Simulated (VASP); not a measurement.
# CoSi2 in VASP: a series of runs, part 2 of 2

VASP 6.6.1.

## (3) Single point, PBEsol (biaxial strain in the a-b plane: -1.5 %)

The input, INCAR:

```
SYSTEM = CoSi2
PREC = Accurate
ENCUT = 520
EDIFF = 1E-7
ISMEAR = 0
SIGMA = 0.1
LREAL = .FALSE.
LASPH = .TRUE.
NELM = 100
ALGO = Normal
ISIF = 2
LWAVE = .FALSE.
LCHARG = .FALSE.
GGA = PS
NBANDS = 26
```

The input, KPOINTS:

```
Automatic mesh
0
G
  10 10 8
  0 0 0
```

The input, POSCAR:

```
CoSi2
1.0
    2.6164101518      2.6164101518      0.0000000000
   -2.6164101518      2.6164101518      0.0000000000
    0.0000000000      0.0000000000      5.3603204937
Co Si
2 4
Direct
    0.0000000000      0.0000000000      0.0000000000
    0.5000000000      0.5000000000      0.5000000000
    0.0000000000      0.5000000000      0.7500000000
    0.5000000000      0.0000000000      0.7500000000
    0.5000000000      0.0000000000      0.2500000000
    0.0000000000      0.5000000000      0.2500000000
```

Potentials or basis: VASP PAW PBE potentials, release 64 (Co, Si).

Started as:

```
cat potpaw_PBE.64/Co/POTCAR potpaw_PBE.64/Si/POTCAR > POTCAR
mpirun -np 1 vasp_std > vasp.out
```

Wall time 3 min (1 thread of Intel Xeon Platinum 8488C (Sapphire Rapids), shared host); peak memory 0.29 GiB.

The run converged. Its results:

```yaml
Free_energy: -41.9424 eV
Pressure: 4.5 GPa
Band_gap_on_the_k_mesh: zero (bands 17 and 18 overlap by 3.46 eV)
```

Stress tensor (GPa, compression positive):
```
5.32 0.00 0.00
0.00 5.32 0.00
0.00 0.00 2.78
```

Levels at points of the mesh, in eV from the Fermi level:
```tsv
k point	band 14	band 15	band 16	band 17	band 18	band 19	band 20	band 21
(0.00, 0.00, 0.00)	-2.00	-1.41	1.26	1.90	2.98	3.26	3.51	3.51
(0.50, 0.00, 0.00)	-1.62	-1.24	-1.24	0.38	0.38	2.75	2.75	4.25
(0.50, 0.50, 0.00)	-2.03	-2.02	-2.02	-1.43	-1.43	1.72	1.72	2.87
(0.00, 0.00, 0.50)	-0.43	-0.33	-0.33	-0.33	-0.33	1.75	1.75	3.22
(0.50, 0.00, 0.50)	-1.74	-0.58	-0.58	-0.39	-0.39	2.82	2.82	3.51
(0.50, 0.50, 0.50)	-2.01	-1.52	-1.52	-0.77	-0.77	3.74	3.74	3.74
```

Caveat: the cell differs from its parent crystal (biaxial strain in the a-b plane: -1.5 %); the cell stands under pressure; the PAW data sets were made with another functional, which shifts forces and pressure a little; the run has no spin polarisation.

## (4) Single point, PBEsol (biaxial strain in the a-b plane: -1.5 %, then relaxed in part)

The input, INCAR:

```
SYSTEM = CoSi2
PREC = Accurate
ENCUT = 520
EDIFF = 1E-6
ISMEAR = 0
SIGMA = 0.1
LREAL = .False.
LASPH = .True.
NELM = 80
ALGO = Normal
ISIF = 2
LWAVE = .False.
LCHARG = .False.
GGA = PS
NBANDS = 26
```

The input, KPOINTS:

```
Automatic mesh
0
Gamma
  10 10 8
  0 0 0
```

POSCAR: that of step 3 with these lines changed.

```diff
@@ -4,3 +4,3 @@
    -2.6164101518      2.6164101518      0.0000000000
-    0.0000000000      0.0000000000      5.3603204937
+    0.0000000000      0.0000000000      5.4127753404
 Co Si
```

Started as:

```
cat potpaw_PBE.64/Co/POTCAR potpaw_PBE.64/Si/POTCAR > POTCAR
mpirun -np 1 vasp_std > vasp.out
```

Wall time 2.9 min (1 thread of Intel Xeon Platinum 8488C (Sapphire Rapids), shared host); peak memory 0.29 GiB.

It converged, with:

```
Free energy            : -41.9489 eV
Pressure               : 2.5 GPa
Band gap on the k mesh : zero (bands 17 and 18 overlap by 3.44 eV)
```

Stress tensor (GPa, compression positive):
```
3.67 0.00 0.00
0.00 3.67 0.00
0.00 0.00 0.14
```

Levels at points of the mesh, in eV from the Fermi level:
```csv
k point,band 15,band 16,band 17,band 18,band 19,band 20
"(0.00, 0.00, 0.00)",-1.38,1.16,1.91,3.00,3.18,3.42
"(0.50, 0.00, 0.00)",-1.26,-1.26,0.40,0.40,2.78,2.78
"(0.50, 0.50, 0.00)",-1.96,-1.96,-1.41,-1.41,1.65,1.65
"(0.00, 0.00, 0.50)",-0.31,-0.31,-0.31,-0.31,1.73,1.73
"(0.50, 0.00, 0.50)",-0.62,-0.62,-0.35,-0.35,2.80,2.80
"(0.50, 0.50, 0.50)",-1.48,-1.48,-0.78,-0.78,3.65,3.65
```

Caveat: the cell differs from its parent crystal (biaxial strain in the a-b plane: -1.5 %, then relaxed in part); the PAW data sets were made with another functional, which shifts forces and pressure a little; the run has no spin polarisation.

## (5) Single point, PBEsol

This run uses another cell than the first one, of 12.49 Å³/atom.

The input, INCAR:

```
PREC = Accurate
ENCUT = 520
EDIFF = 1E-6
ISMEAR = 0
SIGMA = 0.1
LREAL = F
LASPH = T
NELM = 80
ALGO = Normal
ISIF = 2
LWAVE = F
LCHARG = T
GGA = PS
LELF = T
LVHAR = T
NBANDS = 26
```

The input, KPOINTS:

```
Automatic mesh
0
Gamma
  10 10 8
```

POSCAR: that of step 4 with these lines changed.

```diff
@@ -2,5 +2,5 @@
 1.0
-    2.6164101518      2.6164101518      0.0000000000
-   -2.6164101518      2.6164101518      0.0000000000
-    0.0000000000      0.0000000000      5.4127753404
+    2.6562539612      2.6562539612      0.0000000000
+   -2.6562539612      2.6562539612      0.0000000000
+    0.0000000000      0.0000000000      5.3125079224
 Co Si
```

Started as:

```
cat potpaw_PBE.64/Co/POTCAR potpaw_PBE.64/Si/POTCAR > POTCAR
mpirun -np 1 vasp_std > vasp.out
```

It took 3.1 min on 1 thread of Intel Xeon Platinum 8488C (Sapphire Rapids), shared host; peak memory 0.3 GiB.

The run converged. Its results:

```
Free energy            : -41.9724 eV
Pressure               : 0.1 GPa
Band gap on the k mesh : zero (bands 17 and 18 overlap by 3.18 eV)
```

Levels at points of the mesh, in eV from the Fermi level:
| k point | band 14 | band 15 | band 16 | band 17 | band 18 | band 19 | band 20 | band 21 |
| --- | --- | --- | --- | --- | --- | --- | --- | --- |
| (0.00, 0.00, 0.00) | -1.97 | -1.38 | 1.04 | 1.69 | 2.90 | 3.44 | 3.44 | 3.45 |
| (0.50, 0.00, 0.00) | -1.56 | -1.12 | -1.12 | 0.31 | 0.31 | 2.55 | 2.55 | 4.29 |
| (0.50, 0.50, 0.00) | -2.03 | -1.99 | -1.99 | -1.37 | -1.37 | 1.70 | 1.70 | 2.90 |
| (0.00, 0.00, 0.50) | -0.32 | -0.32 | -0.32 | -0.23 | -0.23 | 1.55 | 1.55 | 3.22 |
| (0.50, 0.00, 0.50) | -1.69 | -0.46 | -0.46 | -0.46 | -0.46 | 2.74 | 2.74 | 3.51 |
| (0.50, 0.50, 0.50) | -2.03 | -1.50 | -1.50 | -0.69 | -0.69 | 3.76 | 3.76 | 3.76 |

Caveat: the PAW data sets were made with another functional, which shifts forces and pressure a little; the run has no spin polarisation.

## (6) Single point, PBEsol (biaxial strain in the a-b plane: +1.5 %, then relaxed in part)

The input, INCAR:

```
PREC     = Accurate       # precision mode
ENCUT    = 520            # plane-wave cutoff, eV
EDIFF    = 1E-7           # SCF threshold, eV
ISMEAR   = 0              # smearing method
SIGMA    = 0.1            # smearing width, eV
LREAL    = F              # projectors in reciprocal space
LASPH    = T              # aspherical terms in the spheres
NELM     = 100            # most SCF steps
ALGO     = Normal         # electronic algorithm
ISIF     = 2              # what is computed and relaxed
LWAVE    = F              # write WAVECAR
LCHARG   = F              # write CHGCAR
GGA      = PS             # functional
NBANDS   = 26             # bands
```

The input, KPOINTS:

```
regular mesh
0
Gamma
  10 10 8
```

POSCAR: that of step 5 with these lines changed.

```diff
@@ -2,5 +2,5 @@
 1.0
-    2.6562539612      2.6562539612      0.0000000000
-   -2.6562539612      2.6562539612      0.0000000000
-    0.0000000000      0.0000000000      5.3125079224
+    2.6960977706      2.6960977706      0.0000000000
+   -2.6960977706      2.6960977706      0.0000000000
+    0.0000000000      0.0000000000      5.2243457967
 Co Si
```

Potentials or basis: VASP PAW PBE potentials, release 64 (Co, Si).

Started as:

```
cat potpaw_PBE.64/Co/POTCAR potpaw_PBE.64/Si/POTCAR > POTCAR
mpirun -np 1 vasp_std > vasp.out
```

OUTCAR:

```text
PREC = Accurate
   ENCUT = 520
   EDIFF = 1E-7
   ISMEAR = 0
   LREAL = F
   LASPH = T
   NELM = 100
   ISIF = 2
   GGA = PS

 ion  position               nearest neighbor table
   1  0.000  0.000  0.000-   3 2.31   4 2.31   5 2.31   6 2.31   3 2.31   6 2.31   4 2.31   5 2.31

   2  0.500  0.500  0.500-   3 2.31   4 2.31   5 2.31   6 2.31   4 2.31   5 2.31   3 2.31   6 2.31

   3  0.000  0.500  0.750-   1 2.31   2 2.31   1 2.31   2 2.31   6 2.61   6 2.61   4 2.70   4 2.70
                             4 2.70   4 2.70
   4  0.500  0.000  0.750-   1 2.31   2 2.31   2 2.31   1 2.31   5 2.61   5 2.61   3 2.70   3 2.70
                             3 2.70   3 2.70
   5  0.500  0.000  0.250-   1 2.31   2 2.31   2 2.31   1 2.31   4 2.61   4 2.61   6 2.70   6 2.70
[... 923 lines left out ...]
  Total       -1.6577303     -1.6577303      0.0606193      0.0000000      0.0000000     -0.0000000
  in kB      -34.9696489    -34.9696489      1.2787575      0.0000000      0.0000000     -0.0000000
  external PRESSURE =     -22.8868468 kB  Pullay stress =       0.0000000 kB

 VOLUME and BASIS-vectors are now :
 -----------------------------------------------------------------------------
  energy-cutoff  :      520.00
  volume of cell :       75.95
      direct lattice vectors                 reciprocal lattice vectors
     2.696097771  2.696097771  0.000000000     0.185453215  0.185453215  0.000000000
    -2.696097771  2.696097771  0.000000000    -0.185453215  0.185453215  0.000000000
     0.000000000  0.000000000  5.224345797     0.000000000  0.000000000  0.191411526

 POSITION                                       TOTAL-FORCE (eV/Angst)
 -----------------------------------------------------------------------------------
      0.00000      0.00000      0.00000        -0.000000     -0.000000     -0.000000
      0.00000      2.69610      2.61217         0.000000      0.000000     -0.000000
     -1.34805      1.34805      3.91826         0.000000     -0.000000      0.000000
      1.34805      1.34805      3.91826         0.000000      0.000000     -0.000000
      1.34805      1.34805      1.30609         0.000000      0.000000      0.000000
     -1.34805      1.34805      1.30609         0.000000      0.000000      0.000000
 -----------------------------------------------------------------------------------
    total drift:                               -0.000000      0.000000      0.000000

  FREE ENERGIE OF THE ION-ELECTRON SYSTEM (eV)
  ---------------------------------------------------
  free  energy   TOTEN  =       -41.9458808960 eV

  energy  without entropy=      -41.9354168721  energy(sigma->0) =      -41.94064888
```

Wall time 2.1 min (1 thread of Intel Xeon Platinum 8488C (Sapphire Rapids), shared host); peak memory 0.3 GiB.

What came out:

- Free energy: -41.9459 eV
- Pressure: -2.3 GPa
- Band gap on the k mesh: zero (bands 17 and 18 overlap by 2.92 eV)

Stress tensor (GPa, compression positive):
```
-3.50  0.00  0.00
 0.00 -3.50  0.00
 0.00  0.00  0.13
```

Caveat: the cell differs from its parent crystal (biaxial strain in the a-b plane: +1.5 %, then relaxed in part); the PAW data sets were made with another functional, which shifts forces and pressure a little; the run has no spin polarisation.

## (7) Summary

```csv
cell,gap on the mesh (eV),pressure (GPa)
"a = 3.644, b = 3.644, c = 5.408 Å, 6 atoms",none,9.5
"a = 3.700, b = 3.700, c = 5.360 Å, 6 atoms",none,4.5
"a = 3.700, b = 3.700, c = 5.413 Å, 6 atoms",none,2.5
"a = 3.757, b = 3.757, c = 5.313 Å, 6 atoms",none,0.1
"a = 3.813, b = 3.813, c = 5.224 Å, 6 atoms",none,-2.3
```

Alike in all rows: task single point; level PBEsol; potentials or basis VASP PAW PBE potentials, release 64 (Co, Si); no spin polarisation; k mesh 10 × 10 × 8; cutoff (eV) 520; smearing gaussian 0.1 eV.

Caveats: the PAW data sets were made with another functional, which shifts forces and pressure a little; the run has no spin polarisation; the cell stands under pressure (at least some runs).

Absolute energies hang on the potentials; compare differences alone.
